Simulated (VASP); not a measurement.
# F (Fm-3m) in VASP: single point with PBE

Aim: the single point of F with PBE.

All numbers are computed with VASP 6.6.1; they aren't measurements. Logs are shortened: lines on timing, memory, paths and dates and some standing lists are left out, and cuts for length are marked.

## Step 1: The cell of the first run

It takes space group Fm-3m (No. 225, cubic). Conventional cell: a = 3.480 Å, b = 3.480 Å, c = 3.480 Å, α = 90.00°, β = 90.00°, γ = 90.00°. F (site symmetry m-3m) has 12 F at 2.46 Å within 3.2 Å.

## Step 2: Single point, PBE (volume scaled by 1.04)

Input file INCAR:

```
ALGO = Normal
EDIFF = 1E-6
ENCUT = 520
GGA = PE
ISIF = 2
ISMEAR = -1
LASPH = T
LCHARG = T
LELF = T
LREAL = F
LVHAR = T
LWAVE = F
NBANDS = 10
NELM = 80
PREC = Accurate
SIGMA = 0.05
```

Input file KPOINTS:

```
k-points
0
Gamma
  16 16 16
```

Input file POSCAR:

```
F
1.0
    0.0000000000      1.7398861719      1.7398861719
    1.7398861719      0.0000000000      1.7398861719
    1.7398861719      1.7398861719      0.0000000000
F
1
Direct
    0.0000000000      0.0000000000      0.0000000000
```

Potentials or basis: VASP PAW PBE potentials, release 64 (F).

Started as:

```console
$ cat potpaw_PBE.64/F/POTCAR > POTCAR
$ mpirun -np 1 vasp_std > vasp.out
```

OUTCAR:

```text
EDIFF = 1E-6
   ENCUT = 520
   GGA = PE
   ISIF = 2
   ISMEAR = -1
   LASPH = T
   LREAL = F
   NELM = 80
   PREC = Accurate

 ion  position               nearest neighbor table
   1  0.000  0.000  0.000-

  LATTYP: Found a face centered cubic cell.
 ALAT       =     3.4797723438

  Lattice vectors:

 A1 = (   0.0000000000,   1.7398861719,   1.7398861719)
 A2 = (   1.7398861719,   0.0000000000,   1.7398861719)
 A3 = (   1.7398861719,   1.7398861719,   0.0000000000)

Analysis of symmetry for initial positions (statically):
=====================================================================
 Subroutine PRICEL returns:
 Original cell was already a primitive cell.

 Routine SETGRP: Setting up the symmetry group for a
 face centered cubic supercell.

 Subroutine GETGRP returns: Found 48 space group operations
 (whereof 48 operations were pure point group operations)
 out of a pool of 48 trial point group operations.

The static configuration has the point symmetry O_h .

Analysis of symmetry for dynamics (positions and initial velocities):
=====================================================================
 Subroutine PRICEL returns:
 Original cell was already a primitive cell.

 Routine SETGRP: Setting up the symmetry group for a
 face centered cubic supercell.

 Subroutine GETGRP returns: Found 48 space group operations
 (whereof 48 operations were pure point group operations)
 out of a pool of 48 trial point group operations.

The dynamic configuration has the point symmetry O_h .

 Subroutine INISYM returns: Found 48 space group operations
 (whereof 48 operations are pure point group operations),
 and found     1 'primitive' translations

----------------------------------------------------------------------------------------

                                     Primitive cell

  volume of cell :      10.5340

  direct lattice vectors                    reciprocal lattice vectors
     0.000000000  1.739886172  1.739886172    -0.287375121  0.287375121  0.287375121
     1.739886172  0.000000000  1.739886172     0.287375121 -0.287375121  0.287375121
     1.739886172  1.739886172  0.000000000     0.287375121  0.287375121 -0.287375121

  length of vectors
     2.460570621  2.460570621  2.460570621     0.497748311  0.497748311  0.497748311

  position of ions in fractional coordinates (direct lattice)
     0.000000000  0.000000000  0.000000000

  ion indices of the primitive-cell ions
   primitive index   ion index
                 1           1

----------------------------------------------------------------------------------------

 KPOINTS: k-points

Automatic generation of k-mesh.
 Grid dimensions read from file:
 generate k-points for:   16   16   16

 Generating k-lattice:

  Cartesian coordinates                     Fractional coordinates (reciprocal lattice)
    -0.017960945  0.017960945  0.017960945     0.062500000  0.000000000  0.000000000
     0.017960945 -0.017960945  0.017960945     0.000000000  0.062500000  0.000000000
     0.017960945  0.017960945 -0.017960945     0.000000000  0.000000000  0.062500000

  Length of vectors
     0.031109269  0.031109269  0.031109269

  Shift w.r.t. Gamma in fractional coordinates (k-lattice)
     0.000000000  0.000000000  0.000000000

 Subroutine IBZKPT returns following result:
 ===========================================

 Found    145 irreducible k-points:

 Following reciprocal coordinates:
            Coordinates               Weight
  0.000000  0.000000  0.000000      1.000000
  0.062500  0.000000  0.000000      8.000000
  0.125000  0.000000  0.000000      8.000000
  0.187500  0.000000  0.000000      8.000000
  0.250000  0.000000  0.000000      8.000000
  0.312500  0.000000  0.000000      8.000000
[... 16 lines left out ...]
 -0.125000  0.062500  0.000000     24.000000
 -0.062500  0.062500  0.000000     12.000000
 [... further k-points ...]
   k-points           NKPTS =    145   k-points in BZ     NKDIM =    145   number of bands    NBANDS=     10
   number of dos      NEDOS =    301   number of ions     NIONS =      1
   total plane-waves  NPLWV =   5832
   dimension x,y,z NGX =    18 NGY =   18 NGZ =   18
   dimension x,y,z NGXF=    36 NGYF=   36 NGZF=   36
   ions per type =               1
   NGX,Y,Z   is equivalent  to a cutoff of  12.16, 12.16, 12.16 a.u.
   NGXF,Y,Z  is equivalent  to a cutoff of  24.32, 24.32, 24.32 a.u.
 SYSTEM =  unknown system
   PREC   = accura    normal or accurate (medium, high low for compatibility)
   ISTART =      0    job   : 0-new  1-cont  2-samecut
   ICHARG =      2    charge: 1-file 2-atom 10-const
   ISPIN  =      1    spin polarized calculation?
   LNONCOLLINEAR =      F non collinear calculations
   LSORBIT =      F    spin-orbit coupling
   LASPH  =      T    aspherical Exc in radial PAW
   ENCUT  =  520.0 eV  38.22 Ry    6.18 a.u.   4.58  4.58  4.58*2*pi/ulx,y,z
   NELM   =     80;   NELMIN=  2; NELMDL= -5     # of ELM steps
   EDIFF  = 0.1E-05   stopping-criterion for ELM
   LREAL  =      F    real-space projection
   EDIFFG = 0.1E-04   stopping-criterion for IOM
   NSW    =      0    number of steps for IOM
   IBRION =     -1    ionic relax: 0-MD 1-quasi-New 2-CG
   NFREE  =      0    steps in history (QN), initial steepest desc. (CG)
   ISIF   =      2    stress and relaxation
   ISYM   =      2    0-nonsym 1-usesym 2-fastsym
   POTIM  = 0.5000    time-step for ionic-motion
   TEBEG  =    0.0;   TEEND  =   0.0 temperature during run
   PSTRESS=    0.0 pullay stress
   NELECT =       7.0000    total number of electrons
   NUPDOWN=      -1.0000    fix difference up-down
   EMIN   =  10.00;   EMAX   =-10.00  energy-range for DOS
   EFERMI =   0.00;   METHOD = LEGACY
   ISMEAR =    -1;   SIGMA  =   0.05  broadening in eV -4-tet -1-fermi 0-gaus
   EFERMI_NEDOS =   21; number of points for ismear=-14 and -15
   IALGO  =     38    algorithm
   IMIX   =      4    mixing-type and parameters
     AMIX     =   0.40;   BMIX     =  1.00
     AMIX_MAG =   1.60;   BMIX_MAG =  1.00
  volume/ion in A,a.u.               =      10.53        71.09
  Fermi-wavevector in a.u.,A,eV,Ry     =   1.428598  2.699659 27.768021  2.040892
  Thomas-Fermi vector in A             =   2.548642
   LORBIT       =      0    0 simple, 1 ext, 2 COOP (PROOUT), +10 PAW based schemes
   GGA     = PE    functional components
   LHFCALC =     F    Hartree Fock is set to
   AEXX    =    0.0000 exact exchange contribution
   IVDW    =     0    specifies the selected vdW correction
   LEPSILON=     F    determine dielectric tensor
   LRPA    =     F    only Hartree local field effects (RPA)
 non-spin polarized calculation
  energy-cutoff  :      520.00
  volume of cell :       10.53
 maximum number of plane-waves:       296
   NGX =  9   NGY =  9   NGZ =  9

 number of electron       6.9999987 magnetization

 Free energy of the ion-electron system (eV)
  ---------------------------------------------------
  ext. energy  EPLUGINS =         0.00000000
  ---------------------------------------------------
  free energy    TOTEN  =        -0.77705312 eV

  energy without entropy =       -0.75244030  energy(sigma->0) =       -0.76474671

 E-fermi :  -3.8675     XC(G=0): -10.0883

 val. band max:       -3.8684155537   @ k =   0.3750   0.1250   0.0000
 cond. band min:      -3.8653449892   @ k =  -0.3750   0.0625   0.0000
 fundamental gap:      0.0030705645
 Fermi energy:        -3.8675335734

 k-point     1 :       0.0000    0.0000    0.0000
  band No.  band energies     occupation
      1     -25.2861      2.00000
      2      -3.3681      0.00009
      3      -3.3681      0.00009
      4      -3.3681      0.00009
      5       9.5872      0.00000
      6      30.8416      0.00000
      7      30.8416      0.00000
      8      30.8416      0.00000
      9      34.6898      0.00000
     10      40.7627      0.00000

 k-point     2 :       0.0625    0.0000    0.0000
  band No.  band energies     occupation
      1     -25.2380      2.00000
      2      -3.5502      0.00350
      3      -3.3832      0.00012
      4      -3.3832      0.00012
      5       9.8009      0.00000
      6      29.4316      0.00000
      7      30.9095      0.00000
      8      30.9095      0.00000
      9      36.0393      0.00000
     10      38.7801      0.00000

 k-point     3 :       0.1250    0.0000    0.0000
  band No.  band energies     occupation
      1     -25.0986      2.00000
      2      -4.0505      1.94977
      3      -3.4257      0.00029
      4      -3.4257      0.00029
      5      10.3986      0.00000
      6      27.1676      0.00000
      7      31.0262      0.00000
      8      31.0262      0.00000
      9      36.7093      0.00000
     10      37.3292      0.00000

 k-point     4 :       0.1875    0.0000    0.0000
  band No.  band energies     occupation
      1     -24.8832      2.00000
      2      -4.7593      2.00000
      3      -3.4887      0.00102
      4      -3.4887      0.00102
      5      11.2753      0.00000
      6      24.9808      0.00000
      7      30.9448      0.00000
      8      30.9448      0.00000
      9      35.6161      0.00000
     10      36.6893      0.00000
[... 222 lines left out ...]
 k-point    22 :      -0.1875    0.0625    0.0000
  band No.  band energies     occupation
      1     -24.7616      2.00000
      2      -5.0510      2.00000
      3      -3.6630      0.03291
      4      -3.4674      0.00067
      5      11.7535      0.00000
      6      24.2519      0.00000
      7      29.4051      0.00000
      8      31.4463      0.00000
      9      34.9345      0.00000
     10      36.2231      0.00000

 k-point    23 :      -0.1250    0.0625    0.0000
  band No.  band energies     occupation
      1     -24.9945      2.00000
      2      -4.3394      1.99984
      3      -3.5660      0.00480
      4      -3.4112      0.00022
      5      10.8268      0.00000
      6      26.2233      0.00000
      7      30.0217      0.00000
      8      31.5717      0.00000
      9      35.2959      0.00000
     10      36.7678      0.00000

 k-point    24 :      -0.0625    0.0625    0.0000
  band No.  band energies     occupation
      1     -25.1594      2.00000
      2      -3.8032      0.43276
      3      -3.4672      0.00067
      4      -3.3814      0.00012
      5      10.1409      0.00000
      6      28.1408      0.00000
      7      30.5226      0.00000
      8      31.2210      0.00000
      9      36.7614      0.00000
     10      37.4127      0.00000

 [... further k-points ...]
[... 5 lines left out ...]
  --------------------------------------------------------------------------------------
  -------------------------------------------------------------------------------------
  Total       -0.1579094     -0.1579094     -0.1579094     -0.0000000      0.0000000      0.0000000
  in kB      -24.0174003    -24.0174003    -24.0174003     -0.0000000      0.0000000      0.0000000
  external PRESSURE =     -24.0174003 kB  Pullay stress =       0.0000000 kB

 VOLUME and BASIS-vectors are now :
 -----------------------------------------------------------------------------
  energy-cutoff  :      520.00
  volume of cell :       10.53
      direct lattice vectors                 reciprocal lattice vectors
     0.000000000  1.739886172  1.739886172    -0.287375121  0.287375121  0.287375121
     1.739886172  0.000000000  1.739886172     0.287375121 -0.287375121  0.287375121
     1.739886172  1.739886172  0.000000000     0.287375121  0.287375121 -0.287375121

 POSITION                                       TOTAL-FORCE (eV/Angst)
 -----------------------------------------------------------------------------------
      0.00000      0.00000      0.00000         0.000000      0.000000      0.000000
 -----------------------------------------------------------------------------------
    total drift:                                0.000000     -0.000000     -0.000000

  FREE ENERGIE OF THE ION-ELECTRON SYSTEM (eV)
  ---------------------------------------------------
  free  energy   TOTEN  =        -0.7770531230 eV

  energy  without entropy=       -0.7524402990  energy(sigma->0) =       -0.76474671
```

Run time: 17 s. Hardware: 1 thread of Intel Xeon 6975P-C, shared host; peak memory 0.12 GiB.

What came out:

```yaml
Free_energy: -0.7771 eV
Pressure: -2.4 GPa
```

Levels at points of the mesh, in eV from the Fermi level:
```
           k point  band 1  band 2  band 3  band 4  band 5  band 6  band 7  band 8
(0.00, 0.00, 0.00)  -21.42    0.50    0.50    0.50   13.45   34.71   34.71   34.71
(0.50, 0.00, 0.00)  -19.98   -3.64    0.12    0.12   20.32   21.48   32.67   32.67
(0.50, 0.50, 0.00)  -19.54   -3.12   -0.71   -0.71   18.93   24.15   24.87   35.35
```

Caveat: an odd number of electrons without spin polarisation forces a metal; a magnetic or distorted state may lie lower.
